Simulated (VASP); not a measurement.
# BeZn2Te3 (R-3m) in VASP: single point with PBE

Aim: the single point of BeZn2Te3 with PBE.

All numbers are computed with VASP 6.6.1; they aren't measurements. Logs are shortened: lines on timing, memory, paths and dates and some standing lists are left out, and cuts for length are marked.

**1. The cell of the first run**

The structure is trigonal, space group R-3m (No. 166). Conventional cell: a = 6.551 Å, b = 6.551 Å, c = 13.123 Å, α = 90.00°, β = 90.00°, γ = 120.00°. Within 2.9 Å of Be (site symmetry -3m) lie 2 Zn at 2.21 Å. Zn (site symmetry 3m) has 1 Be at 2.21 Å and 3 Te at 2.88 Å within 2.9 Å. Within 4.0 Å of Te (site symmetry 2/m) lie 6 Zn at 2.88 to 3.95 Å and 4 Te at 3.28 Å and 2 Be at 3.28 Å.

The cell was generated, and may not be a known phase.

**2. Single point, PBE**

The input, INCAR:

```
ALGO = Normal
EDIFF = 1E-6
ENCUT = 600
GGA = PE
GGA_COMPAT = F
ISIF = 2
ISMEAR = 0
LASPH = T
LCHARG = F
LREAL = F
LWAVE = F
NBANDS = 31
NELM = 120
PREC = Accurate
SIGMA = 0.2
```

The input, KPOINTS:

```
k-points
0
Gamma
  3 3 3
```

The input, POSCAR:

```
BeZn2Te3
1.0
    3.2753185943      1.8910060698      4.3742823600
   -3.2753185943      1.8910060698      4.3742823600
    0.0000000000     -3.7820121464      4.3742823570
Be Zn Te
1 2 3
Direct
    0.5000000000      0.5000000000      0.5000000000
    0.6680657599      0.6680657599      0.6680657599
    0.3319342401      0.3319342401      0.3319342401
    0.0000000000      0.0000000000      0.5000000000
    0.5000000000      0.0000000000      0.0000000000
    0.0000000000      0.5000000000      0.0000000000
```

Potentials or basis: VASP PAW PBE potentials, release 64 (Be, Zn, Te).

Launch:

```bash
> cat potpaw_PBE.64/Be/POTCAR potpaw_PBE.64/Zn/POTCAR potpaw_PBE.64/Te/POTCAR > POTCAR
> mpirun -np 1 vasp_std > vasp.out
```

OUTCAR:

```text
EDIFF = 1E-6
   ENCUT = 600
   GGA = PE
   ISIF = 2
   ISMEAR = 0
   LASPH = T
   LREAL = F
   NELM = 120
   PREC = Accurate

 ion  position               nearest neighbor table
   1  0.500  0.500  0.500-   2 2.21   3 2.21
   2  0.668  0.668  0.668-   1 2.21   5 2.88   6 2.88   4 2.88
   3  0.332  0.332  0.332-   1 2.21   5 2.88   6 2.88   4 2.88
   4  0.000  0.000  0.500-   2 2.88   3 2.88   5 3.28   6 3.28   6 3.28   5 3.28
   5  0.500  0.000  0.000-   2 2.88   3 2.88   4 3.28   4 3.28   6 3.28   6 3.28
   6  0.000  0.500  0.000-   2 2.88   3 2.88   4 3.28   4 3.28   5 3.28   5 3.28

  LATTYP: Found a trigonal (rhomboedric) cell.
 ALAT       =     5.7825567023
 COS(alpha) =     0.3583513320

  Lattice vectors:

 A1 = (   3.2753185943,   1.8910060698,   4.3742823600)
 A2 = (  -3.2753185943,   1.8910060698,   4.3742823600)
 A3 = (   0.0000000000,  -3.7820121464,   4.3742823570)

Analysis of symmetry for initial positions (statically):
=====================================================================
 Subroutine PRICEL returns:
 Original cell was already a primitive cell.

 Routine SETGRP: Setting up the symmetry group for a
 trigonal (rhombohedral) supercell.

 Subroutine GETGRP returns: Found 12 space group operations
 (whereof 12 operations were pure point group operations)
 out of a pool of 12 trial point group operations.

The static configuration has the point symmetry D_3d.

Analysis of symmetry for dynamics (positions and initial velocities):
=====================================================================
 Subroutine PRICEL returns:
 Original cell was already a primitive cell.

 Routine SETGRP: Setting up the symmetry group for a
 trigonal (rhombohedral) supercell.

 Subroutine GETGRP returns: Found 12 space group operations
 (whereof 12 operations were pure point group operations)
 out of a pool of 12 trial point group operations.

The dynamic configuration has the point symmetry D_3d.

 Subroutine INISYM returns: Found 12 space group operations
 (whereof 12 operations are pure point group operations),
 and found     1 'primitive' translations

----------------------------------------------------------------------------------------

                                     Primitive cell

  volume of cell :     162.5566

  direct lattice vectors                    reciprocal lattice vectors
     3.275318594  1.891006070  4.374282360     0.152656905  0.088136505  0.076202976
    -3.275318594  1.891006070  4.374282360    -0.152656905  0.088136505  0.076202976
     0.000000000 -3.782012146  4.374282357     0.000000000 -0.176273011  0.076202976

  length of vectors
     5.782556702  5.782556702  5.782556702     0.192039235  0.192039235  0.192039235

  position of ions in fractional coordinates (direct lattice)
     0.500000000  0.500000000  0.500000000
     0.668065760  0.668065760  0.668065760
     0.331934240  0.331934240  0.331934240
     1.000000000  1.000000000  0.500000000
     0.500000000  1.000000000  0.000000000
     1.000000000  0.500000000  0.000000000

  ion indices of the primitive-cell ions
   primitive index   ion index
                 1           1
                 2           2
                 3           3
                 4           4
                 5           5
                 6           6

----------------------------------------------------------------------------------------

 KPOINTS: k-points

Automatic generation of k-mesh.
 Grid dimensions read from file:
 generate k-points for:    3    3    3

 Generating k-lattice:

  Cartesian coordinates                     Fractional coordinates (reciprocal lattice)
     0.050885635  0.029378835  0.025400992     0.333333333 -0.000000000 -0.000000000
    -0.050885635  0.029378835  0.025400992    -0.000000000  0.333333333 -0.000000000
     0.000000000 -0.058757670  0.025400992     0.000000000  0.000000000  0.333333333

  Length of vectors
     0.064013078  0.064013078  0.064013078

  Shift w.r.t. Gamma in fractional coordinates (k-lattice)
     0.000000000  0.000000000  0.000000000

 Subroutine IBZKPT returns following result:
 ===========================================

 Found      6 irreducible k-points:

 Following reciprocal coordinates:
            Coordinates               Weight
  0.000000  0.000000  0.000000      1.000000
  0.333333  0.000000  0.000000      6.000000
  0.333333  0.333333  0.000000      6.000000
 -0.333333  0.333333  0.000000      6.000000
  0.333333  0.333333  0.333333      2.000000
 -0.333333  0.333333  0.333333      6.000000
   k-points           NKPTS =      6   k-points in BZ     NKDIM =      6   number of bands    NBANDS=     31
   number of dos      NEDOS =    301   number of ions     NIONS =      6
   total plane-waves  NPLWV = 110592
   dimension x,y,z NGX =    48 NGY =   48 NGZ =   48
   dimension x,y,z NGXF=    96 NGYF=   96 NGZF=   96
   ions per type =               1   2   3
   NGX,Y,Z   is equivalent  to a cutoff of  13.80, 13.80, 13.80 a.u.
   NGXF,Y,Z  is equivalent  to a cutoff of  27.60, 27.60, 27.60 a.u.
 SYSTEM =  unknown system
   PREC   = accura    normal or accurate (medium, high low for compatibility)
   ISTART =      0    job   : 0-new  1-cont  2-samecut
   ICHARG =      2    charge: 1-file 2-atom 10-const
   ISPIN  =      1    spin polarized calculation?
   LNONCOLLINEAR =      F non collinear calculations
   LSORBIT =      F    spin-orbit coupling
   LASPH  =      T    aspherical Exc in radial PAW
   ENCUT  =  600.0 eV  44.10 Ry    6.64 a.u.  11.55 11.55 11.55*2*pi/ulx,y,z
   NELM   =    120;   NELMIN=  2; NELMDL= -5     # of ELM steps
   EDIFF  = 0.1E-05   stopping-criterion for ELM
   LREAL  =      F    real-space projection
   EDIFFG = 0.1E-04   stopping-criterion for IOM
   NSW    =      0    number of steps for IOM
   IBRION =     -1    ionic relax: 0-MD 1-quasi-New 2-CG
   NFREE  =      0    steps in history (QN), initial steepest desc. (CG)
   ISIF   =      2    stress and relaxation
   ISYM   =      2    0-nonsym 1-usesym 2-fastsym
   POTIM  = 0.5000    time-step for ionic-motion
   TEBEG  =    0.0;   TEEND  =   0.0 temperature during run
   PSTRESS=    0.0 pullay stress
   NELECT =      44.0000    total number of electrons
   NUPDOWN=      -1.0000    fix difference up-down
   EMIN   =  10.00;   EMAX   =-10.00  energy-range for DOS
   EFERMI =   0.00;   METHOD = LEGACY
   ISMEAR =     0;   SIGMA  =   0.20  broadening in eV -4-tet -1-fermi 0-gaus
   EFERMI_NEDOS =   21; number of points for ismear=-14 and -15
   IALGO  =     38    algorithm
   IMIX   =      4    mixing-type and parameters
     AMIX     =   0.40;   BMIX     =  1.00
     AMIX_MAG =   1.60;   BMIX_MAG =  1.00
  volume/ion in A,a.u.               =      27.09       182.83
  Fermi-wavevector in a.u.,A,eV,Ry     =   1.058988  2.001196 15.258318  1.121455
  Thomas-Fermi vector in A             =   2.194317
   LORBIT       =      0    0 simple, 1 ext, 2 COOP (PROOUT), +10 PAW based schemes
   GGA     = PE    functional components
   LHFCALC =     F    Hartree Fock is set to
   AEXX    =    0.0000 exact exchange contribution
   IVDW    =     0    specifies the selected vdW correction
   LEPSILON=     F    determine dielectric tensor
   LRPA    =     F    only Hartree local field effects (RPA)
 non-spin polarized calculation
 Gauss-broadening in eV      SIGMA  =   0.20
  energy-cutoff  :      600.00
  volume of cell :      162.56
 maximum number of plane-waves:      5437
 NGX is ok and might be reduce to    48

 number of electron      43.9999996 magnetization

 Free energy of the ion-electron system (eV)
  ---------------------------------------------------
  ext. energy  EPLUGINS =         0.00000000
  ---------------------------------------------------
  free energy    TOTEN  =       -12.94996571 eV

  energy without entropy =      -12.80362179  energy(sigma->0) =      -12.87679375

 E-fermi :   3.5616     XC(G=0):  -9.0819

 val. band max:        3.4905439459   @ k =  -0.3333   0.3333   0.3333
 cond. band min:       3.6011669717   @ k =  -0.3333   0.3333   0.0000
 fundamental gap:      0.1106230258
 Fermi energy:         3.5616446171

 k-point     1 :       0.0000    0.0000    0.0000
  band No.  band energies     occupation
      1      -8.7937      2.00000
      2      -6.2219      2.00000
      3      -6.2219      2.00000
      4      -3.2823      2.00000
      5      -3.0470      2.00000
      6      -3.0470      2.00000
[... 23 lines left out ...]
     30       9.0857      0.00000
     31      10.1777      0.00000

 k-point     2 :       0.3333    0.0000    0.0000
  band No.  band energies     occupation
      1      -8.4037      2.00000
      2      -7.0829      2.00000
      3      -6.2817      2.00000
      4      -3.1160      2.00000
      5      -3.0081      2.00000
      6      -2.9703      2.00000
[... 23 lines left out ...]
     30       8.3968      0.00000
     31       9.3174      0.00000

 k-point     3 :       0.3333    0.3333    0.0000
  band No.  band energies     occupation
      1      -8.3476      2.00000
      2      -7.0244      2.00000
      3      -6.3567      2.00000
      4      -3.2142      2.00000
      5      -3.0068      2.00000
      6      -2.9969      2.00000
[... 23 lines left out ...]
     30       8.6636      0.00000
     31       9.3611      0.00000

 k-point     4 :      -0.3333    0.3333    0.0000
  band No.  band energies     occupation
      1      -7.8155      2.00000
      2      -7.7393      2.00000
      3      -6.4176      2.00000
      4      -3.0714      2.00000
      5      -3.0689      2.00000
      6      -2.9589      2.00000
[... 23 lines left out ...]
     30       9.6158      0.00000
     31       9.7275      0.00000

 k-point     5 :       0.3333    0.3333    0.3333
  band No.  band energies     occupation
      1      -8.6208      2.00000
      2      -6.2865      2.00000
      3      -6.2865      2.00000
      4      -3.3453      2.00000
      5      -2.9916      2.00000
      6      -2.9460      2.00000
[... 23 lines left out ...]
     30       8.6862      0.00000
     31       9.8681      0.00000

 k-point     6 :      -0.3333    0.3333    0.3333
  band No.  band energies     occupation
      1      -8.2407      2.00000
      2      -7.1259      2.00000
      3      -6.3499      2.00000
      4      -3.1259      2.00000
      5      -3.0681      2.00000
      6      -2.9550      2.00000
[... 23 lines left out ...]
     30       9.7313      0.00000
     31       9.7979      0.00000

------------------------ aborting loop because EDIFF is reached ----------------------------------------

  FORCE on cell =-STRESS in cart. coord.  units (eV):
  Direction    XX          YY          ZZ          XY          YZ          ZX
  --------------------------------------------------------------------------------------
  -------------------------------------------------------------------------------------
  Total       -0.2231111     -0.2231111      0.3722916      0.0000000     -0.0000000      0.0000000
  in kB       -2.1990100     -2.1990100      3.6693510      0.0000000     -0.0000000      0.0000000
  external PRESSURE =      -0.2428897 kB  Pullay stress =       0.0000000 kB

 VOLUME and BASIS-vectors are now :
 -----------------------------------------------------------------------------
  energy-cutoff  :      600.00
  volume of cell :      162.56
      direct lattice vectors                 reciprocal lattice vectors
     3.275318594  1.891006070  4.374282360     0.152656905  0.088136505  0.076202976
    -3.275318594  1.891006070  4.374282360    -0.152656905  0.088136505  0.076202976
     0.000000000 -3.782012146  4.374282357     0.000000000 -0.176273011  0.076202976

 POSITION                                       TOTAL-FORCE (eV/Angst)
 -----------------------------------------------------------------------------------
      0.00000     -0.00000      6.56142         0.000000      0.000000     -0.000000
      0.00000     -0.00000      8.76692        -0.000000      0.000000     -0.034253
      0.00000     -0.00000      4.35592        -0.000000     -0.000000      0.034253
      0.00000     -1.89101      2.18714        -0.000000      0.000000     -0.000000
      1.63766      0.94550      2.18714         0.000000      0.000000     -0.000000
     -1.63766      0.94550      2.18714         0.000000      0.000000     -0.000000
 -----------------------------------------------------------------------------------
    total drift:                                0.000000      0.000000     -0.000000

  FREE ENERGIE OF THE ION-ELECTRON SYSTEM (eV)
  ---------------------------------------------------
  free  energy   TOTEN  =       -12.9499657063 eV

  energy  without entropy=      -12.8036217934  energy(sigma->0) =      -12.87679375
```

Wall time 37 s (1 thread of Intel Xeon 8481C, shared host); peak memory 0.33 GiB.

Results:

```yaml
Free_energy: -12.9500 eV
Pressure: 0.0 GPa
Largest_force: 0.034 eV/Å
Band_gap_on_the_k_mesh: zero (bands 22 and 23 overlap by 1.71 eV)
```

Forces in eV/Å, atoms in the order of the input:
```
Be   0.000  0.000  0.000
Zn   0.000  0.000 -0.034
Zn   0.000  0.000  0.034
Te   0.000  0.000  0.000
Te   0.000  0.000  0.000
Te   0.000  0.000  0.000
```

Stress tensor (GPa, compression positive):
```
-0.22  0.00  0.00
 0.00 -0.22  0.00
 0.00  0.00  0.37
```

Caveat: the k points lie up to 0.40 Å⁻¹ apart, too coarse for converged energies and pressures of a metal; spin-orbit coupling is left out, which moves the levels of the heavy elements.

The gap in the log of VASP goes by the Fermi energy; the results here count the filled bands.